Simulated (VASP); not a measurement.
Write the native input for VASP 6.6.1 that does the following.

```yaml
Task: single point
Functional: r2SCAN
Potentials_or_basis: VASP PAW PBE potentials, release 64 (Al, As)
Cutoff: 550 eV
k_mesh: 4 × 4 × 4
Occupations: gaussian, width 0.01 eV
Spin: no spin polarisation
Dipole_correction: no
Further_INCAR_settings: ALGO = Normal; EDIFF = 1e-06; NBANDS = 11
```

Crystal: AlAs.

```
CELL_PARAMETERS angstrom
0.00000 2.83893 2.83893
2.83893 0.00000 2.83893
2.83893 2.83893 0.00000
ATOMIC_POSITIONS crystal
Al 0.00000 0.00000 0.00000
As 0.25000 0.25000 0.25000
```

The input as run:

POSCAR

```
AlAs
1.0
    0.0000000000      2.8389251756      2.8389251756
    2.8389251756      0.0000000000      2.8389251756
    2.8389251756      2.8389251756      0.0000000000
Al As
1 1
Direct
    0.0000000000      0.0000000000      0.0000000000
    0.2500000000      0.2500000000      0.2500000000
```

INCAR.step1

```
PREC     = Accurate       # precision mode
ENCUT    = 550            # plane-wave cutoff, eV
ISMEAR   = 0              # smearing method
SIGMA    = 0.01           # smearing width, eV
LREAL    = False          # projectors in reciprocal space
LASPH    = True           # aspherical terms in the spheres
NELM     = 120            # most SCF steps
NBANDS   = 11             # bands
GGA      = PE             # functional
ALGO     = Normal         # electronic algorithm
EDIFF    = 1E-5           # SCF threshold, eV
LWAVE    = True           # write WAVECAR
LCHARG   = False          # write CHGCAR
GGA_COMPAT= False
```

INCAR.step2

```
PREC     = Accurate       # precision mode
ENCUT    = 550            # plane-wave cutoff, eV
EDIFF    = 1E-6           # SCF threshold, eV
ISMEAR   = 0              # smearing method
SIGMA    = 0.01           # smearing width, eV
LREAL    = False          # projectors in reciprocal space
LASPH    = True           # aspherical terms in the spheres
NELM     = 120            # most SCF steps
ALGO     = Normal         # electronic algorithm
ISIF     = 2              # what is computed and relaxed
LWAVE    = False          # write WAVECAR
LCHARG   = False          # write CHGCAR
METAGGA  = R2SCAN         # meta-GGA
LMIXTAU  = True         
NBANDS   = 11             # bands
ISTART   = 1            
GGA_COMPAT= False
```

KPOINTS

```
Automatic mesh
0
Gamma
  4 4 4
```

Potentials or basis: VASP PAW PBE potentials, release 64 (Al, As).

Command:

```console
$ cat potpaw_PBE.64/Al/POTCAR potpaw_PBE.64/As/POTCAR > POTCAR
$ cp INCAR.step1 INCAR
$ mpirun -np 1 vasp_std > vasp.out
$ cp INCAR.step2 INCAR
$ mpirun -np 1 vasp_std > vasp.out
```

Results of the run:

* Pressure: 0.2 GPa
* Band gap on the k mesh: 1.78 eV, indirect (least direct gap 2.63 eV)

Caveat: the k points lie up to 0.48 Å⁻¹ apart; the PAW data sets were made with another functional, which shifts forces and pressure a little.

Run time: 22 s on 1 thread of Intel Xeon 6975P-C, with other jobs on the host, peak memory 0.18 GiB.
